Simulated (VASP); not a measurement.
# H6CSO in VASP: notebook

The runs below take H6CSO through single point, with LDA.

Everything below comes from runs of VASP 6.6.1. Logs are shortened: lines on timing, memory, paths and dates and some standing lists are left out, and cuts for length are marked.

## Step 1: The cell of the first run

The cell holds a disordered packing, 36 atoms: a = 7.407 Å, b = 7.407 Å, c = 7.407 Å, α = 90.00°, β = 90.00°, γ = 90.00°.

## Step 2: Single point, LDA

INCAR

```
ALGO = Normal ; EDIFF = 1E-6
ENCUT = 520 ; GGA = CA
GGA_COMPAT = False ; ISIF = 2
ISMEAR = -1 ; LASPH = True
LCHARG = True ; LELF = True
LREAL = Auto ; LVHAR = True
LWAVE = False ; NBANDS = 68
NELM = 120 ; PREC = Accurate
SIGMA = 0.05
```

KPOINTS

```
k-points
0
Gamma
  1 1 1
```

POSCAR

```
H6CSO
1.0
    7.4071520000      0.0000000000      0.0000000000
    0.0000000000      7.4071520000      0.0000000000
    0.0000000000      0.0000000000      7.4071520000
S H C O
4 24 4 4
Direct
    0.5912258855      0.2698338039      0.6997831285
    1.0773236461      0.3464084442      1.0416149149
    0.5464448414      0.8217868352      0.4796985400
    0.7794088740      0.7021592104      0.8774492545
    0.6808284750      0.3492435419      0.5672625592
    0.6474418238      0.1031975583      0.6545025672
    1.0875164976      0.3227556286      0.8291310884
    0.9298175601      0.2304124446      1.0442880071
    0.5022443174      0.8958503889      0.3165859159
    0.5814380480      0.6518024741      0.4006398141
    0.8756401921      0.5437312479      0.9253894074
    0.8096904181      0.7685409993      1.0538193357
   -0.0480076553      0.4222945607      0.5178913569
    0.2927305934      0.3304913953      0.6779258749
    0.1520152415      0.5478758908      0.4943060437
    0.1385147760      0.3332724912      0.3907709738
    0.1236102621      0.6733492171      0.8552139878
    0.4951700735      0.5981246233      0.8846720035
    0.2372841816      0.7711600896      1.0537518334
    0.2797026441      0.8406604860      0.8165486546
    0.8468842006      0.9838329226      0.3510121029
    1.0794162183      0.7148631485      0.2110662776
    1.0323805965      0.8869130808      0.4850447243
    1.0820623095      0.9990074458      0.2783930990
    0.5931834530      0.4060400003      0.0760751231
    0.8048167501      0.4893243719      0.2755715017
    0.5918604073      0.2330315349      0.2455599669
    0.4307593526      0.4139512730      0.2588444250
    0.0965823302      0.4130062405      0.5041073816
    0.2499881196      0.7172257299      0.9023036114
    0.9855204807      0.9151020527      0.3531586769
    0.5738642868      0.3753669427      0.2227306798
    0.1589544808      0.3203525458      0.6643579071
    0.3578163375      0.5744313064      0.8710365333
    0.9661608132      0.7538659933      0.2576293831
    0.6926683832      0.4624314446      0.3373901332
```

Potentials or basis: VASP PAW LDA potentials, release 64 (S, H, C, O).

The run is started by

```bash
> cat potpaw_LDA.64/S/POTCAR potpaw_LDA.64/H/POTCAR potpaw_LDA.64/C/POTCAR potpaw_LDA.64/O/POTCAR > POTCAR
> mpirun -np 1 vasp_gam > vasp.out
```

OUTCAR:

```text
EDIFF = 1E-6
   ENCUT = 520
   GGA = CA
   ISIF = 2
   ISMEAR = -1
   LASPH = True
   LREAL = Auto
   NELM = 120
   PREC = Accurate

 ion  position               nearest neighbor table
   1  0.591  0.270  0.700-   5 1.32   6 1.35
   2  0.077  0.346  0.042-   8 1.39   7 1.59
   3  0.546  0.822  0.480-   9 1.37  10 1.41
   4  0.779  0.702  0.877-  12 1.41  11 1.42
   5  0.681  0.349  0.567-   1 1.32
   6  0.647  0.103  0.655-   1 1.35
   7  0.088  0.323  0.829-  33 1.33   2 1.59
   8  0.930  0.230  0.044-   2 1.39
   9  0.502  0.896  0.317-   3 1.37
  10  0.581  0.652  0.401-   3 1.41
  11  0.876  0.544  0.925-   4 1.42
  12  0.810  0.769  0.054-   4 1.41
  13  0.952  0.422  0.518-  29 1.08
[... 13 lines left out ...]
  27  0.592  0.233  0.246-  32 1.08
  28  0.431  0.414  0.259-  32 1.13
  29  0.097  0.413  0.504-  16 1.07  13 1.08  15 1.08  33 1.45
  30  0.250  0.717  0.902-  17 1.05  20 1.13  19 1.19  34 1.35
  31  0.986  0.915  0.353-  23 1.06  24 1.10  21 1.15  35 1.40
  32  0.574  0.375  0.223-  27 1.08  25 1.12  28 1.13  36 1.38
  33  0.159  0.320  0.664-  14 1.00   7 1.33  29 1.45
  34  0.358  0.574  0.871-  18 1.04  30 1.35
  35  0.966  0.754  0.258-  22 0.95  31 1.40
  36  0.693  0.462  0.337-  26 0.97  32 1.38

  LATTYP: Found a simple cubic cell.
 ALAT       =     7.4071520000

  Lattice vectors:

 A1 = (   7.4071520000,   0.0000000000,   0.0000000000)
 A2 = (   0.0000000000,   7.4071520000,   0.0000000000)
 A3 = (   0.0000000000,   0.0000000000,   7.4071520000)

Analysis of symmetry for initial positions (statically):
=====================================================================
 Subroutine PRICEL returns:
 Original cell was already a primitive cell.

 Routine SETGRP: Setting up the symmetry group for a
 simple cubic supercell.

 Subroutine GETGRP returns: Found  1 space group operations
 (whereof  1 operations were pure point group operations)
 out of a pool of 48 trial point group operations.

The static configuration has the point symmetry C_1 .

Analysis of symmetry for dynamics (positions and initial velocities):
=====================================================================
 Subroutine PRICEL returns:
 Original cell was already a primitive cell.

 Routine SETGRP: Setting up the symmetry group for a
 simple cubic supercell.

 Subroutine GETGRP returns: Found  1 space group operations
 (whereof  1 operations were pure point group operations)
 out of a pool of 48 trial point group operations.

The dynamic configuration has the point symmetry C_1 .

 Subroutine INISYM returns: Found  1 space group operations
 (whereof  1 operations are pure point group operations),
 and found     1 'primitive' translations

----------------------------------------------------------------------------------------

                                     Primitive cell

  volume of cell :     406.4001

  direct lattice vectors                    reciprocal lattice vectors
     7.407152000  0.000000000  0.000000000     0.135004655  0.000000000  0.000000000
     0.000000000  7.407152000  0.000000000     0.000000000  0.135004655  0.000000000
     0.000000000  0.000000000  7.407152000     0.000000000  0.000000000  0.135004655

  length of vectors
     7.407152000  7.407152000  7.407152000     0.135004655  0.135004655  0.135004655

  position of ions in fractional coordinates (direct lattice)
     0.591225886  0.269833804  0.699783129
     0.077323646  0.346408444  0.041614915
     0.546444841  0.821786835  0.479698540
     0.779408874  0.702159210  0.877449255
     0.680828475  0.349243542  0.567262559
     0.647441824  0.103197558  0.654502567
[... 28 lines left out ...]
     0.966160813  0.753865993  0.257629383
     0.692668383  0.462431445  0.337390133

  ion indices of the primitive-cell ions
   primitive index   ion index
                 1           1
                 2           2
                 3           3
                 4           4
                 5           5
                 6           6
[... 28 lines left out ...]
                35          35
[... 47 lines left out ...]
   TEBEG  =    0.0;   TEEND  =   0.0 temperature during run
   PSTRESS=    0.0 pullay stress
   NELECT =      88.0000    total number of electrons
   NUPDOWN=      -1.0000    fix difference up-down
   EMIN   =  10.00;   EMAX   =-10.00  energy-range for DOS
   EFERMI =   0.00;   METHOD = LEGACY
   ISMEAR =    -1;   SIGMA  =   0.05  broadening in eV -4-tet -1-fermi 0-gaus
   EFERMI_NEDOS =   21; number of points for ismear=-14 and -15
   IALGO  =     38    algorithm
   IMIX   =      4    mixing-type and parameters
     AMIX     =   0.40;   BMIX     =  1.00
     AMIX_MAG =   1.60;   BMIX_MAG =  1.00
  volume/ion in A,a.u.               =      11.29        76.18
  Fermi-wavevector in a.u.,A,eV,Ry     =   0.983070  1.857733 13.149034  0.966427
  Thomas-Fermi vector in A             =   2.114200
   LORBIT       =      0    0 simple, 1 ext, 2 COOP (PROOUT), +10 PAW based schemes
   GGA     = CA    functional components
   LHFCALC =     F    Hartree Fock is set to
   AEXX    =    0.0000 exact exchange contribution
   IVDW    =     0    specifies the selected vdW correction
   LEPSILON=     F    determine dielectric tensor
   LRPA    =     F    only Hartree local field effects (RPA)
 non-spin polarized calculation
  energy-cutoff  :      520.00
  volume of cell :      406.40
 maximum number of plane-waves:      5510
 NGX is ok and might be reduce to    54
   NGX = 27   NGY = 27   NGZ = 27

 number of electron      87.9999998 magnetization

 Free energy of the ion-electron system (eV)
  ---------------------------------------------------
  ext. energy  EPLUGINS =         0.00000000
  ---------------------------------------------------
  free energy    TOTEN  =      -175.99941129 eV

  energy without entropy =     -175.99941129  energy(sigma->0) =     -175.99941129

 E-fermi :  -0.4778     XC(G=0):  -7.6134

 val. band max:       -1.7240623905   @ k =   0.0000   0.0000   0.0000
 cond. band min:       2.2175756217   @ k =   0.0000   0.0000   0.0000
 fundamental gap:      3.9416380122
 Fermi energy:        -0.4778105579

 k-point     1 :       0.0000    0.0000    0.0000
  band No.  band energies     occupation
      1     -22.4829      2.00000
      2     -22.0885      2.00000
      3     -21.9703      2.00000
      4     -21.3929      2.00000
      5     -14.5245      2.00000
      6     -13.9071      2.00000
[... 48 lines left out ...]
     55       4.8909      0.00000
     56       5.0946      0.00000
 [bands above 56 left out]

------------------------ aborting loop because EDIFF is reached ----------------------------------------

  FORCE on cell =-STRESS in cart. coord.  units (eV):
  Direction    XX          YY          ZZ          XY          YZ          ZX
  --------------------------------------------------------------------------------------
  -------------------------------------------------------------------------------------
  Total        1.9391819      2.2509226     -1.9926067      1.6537072      0.6775815     -0.5597756
  in kB        7.6449626      8.8739581     -7.8555827      6.5195169      2.6712737     -2.2068397
  external PRESSURE =       2.8877793 kB  Pullay stress =       0.0000000 kB

 VOLUME and BASIS-vectors are now :
 -----------------------------------------------------------------------------
  energy-cutoff  :      520.00
  volume of cell :      406.40
      direct lattice vectors                 reciprocal lattice vectors
     7.407152000  0.000000000  0.000000000     0.135004655  0.000000000  0.000000000
     0.000000000  7.407152000  0.000000000     0.000000000  0.135004655  0.000000000
     0.000000000  0.000000000  7.407152000     0.000000000  0.000000000  0.135004655

 POSITION                                       TOTAL-FORCE (eV/Angst)
 -----------------------------------------------------------------------------------
      4.37930      1.99870      5.18340        -0.582315     -0.153036      1.310275
      0.57275      2.56590      0.30825        -0.873245     -0.689536     -0.463838
      4.04760      6.08710      3.55320        -0.479235     -0.235998     -0.393321
      5.77320      5.20100      6.49940        -0.086148     -0.322932      0.650135
      5.04300      2.58690      4.20180         0.474776      0.542758     -1.011735
      4.79570      0.76440      4.84800         0.022187     -0.397986     -0.193609
[... 28 lines left out ...]
      7.15650      5.58400      1.90830        -1.798858     -0.633713      0.189924
      5.13070      3.42530      2.49910        -0.003772      0.669719      0.748233
 -----------------------------------------------------------------------------------
    total drift:                                0.015308      0.009944      0.004838

  FREE ENERGIE OF THE ION-ELECTRON SYSTEM (eV)
  ---------------------------------------------------
  free  energy   TOTEN  =      -175.9994112865 eV

  energy  without entropy=     -175.9994112865  energy(sigma->0) =     -175.99941129
```

It took 55 s on 1 thread of Intel Xeon Platinum 8259CL at 2.50GHz (Skylake/Cascade Lake), shared host; peak memory 0.32 GiB.

What came out:

```
Free energy            : -175.9994 eV
Pressure               : 0.3 GPa
Largest force          : 2.757 eV/Å
Band gap on the k mesh : 3.94 eV
```

Forces on the atoms (eV/Å):
```
S   -0.582 -0.153  1.310
S   -0.873 -0.690 -0.464
S   -0.479 -0.236 -0.393
S   -0.086 -0.323  0.650
H    0.475  0.543 -1.012
H    0.022 -0.398 -0.194
H    0.554  0.511  0.477
H    0.526  0.402  0.190
H    0.024 -0.077  0.236
H    0.339  0.510  0.275
H   -0.213  0.375 -0.034
H    0.112 -0.389 -0.639
H   -0.792 -0.085 -0.122
H    0.067  0.015  0.114
H    0.340  0.726  0.040
H    0.032 -0.584 -1.211
H   -2.192 -0.262 -0.153
H   -0.915  0.295 -0.040
H    0.305 -0.704 -1.464
H    0.193 -0.426  0.464
H    1.192 -0.456  0.319
H    1.250 -0.522 -0.694
H    0.352  0.027  1.718
H    0.165  0.518  0.116
H    0.087  0.036  0.485
H    0.811  0.479 -0.344
H   -0.255 -1.229 -0.120
H    0.693 -0.214 -0.163
C    0.557 -0.501  1.653
C    0.647  2.535  0.869
C   -1.256  1.064 -1.698
C   -1.421  0.117 -0.817
O   -0.412  0.095 -0.460
O    2.538 -1.035  0.165
O   -1.799 -0.634  0.190
O   -0.004  0.670  0.748
```

Caveat: the k points lie up to 0.85 Å⁻¹ apart, too coarse for converged energies, forces and pressures; the atoms stand as in a frame of molecular dynamics.

(Continued in part 2 of 2.)
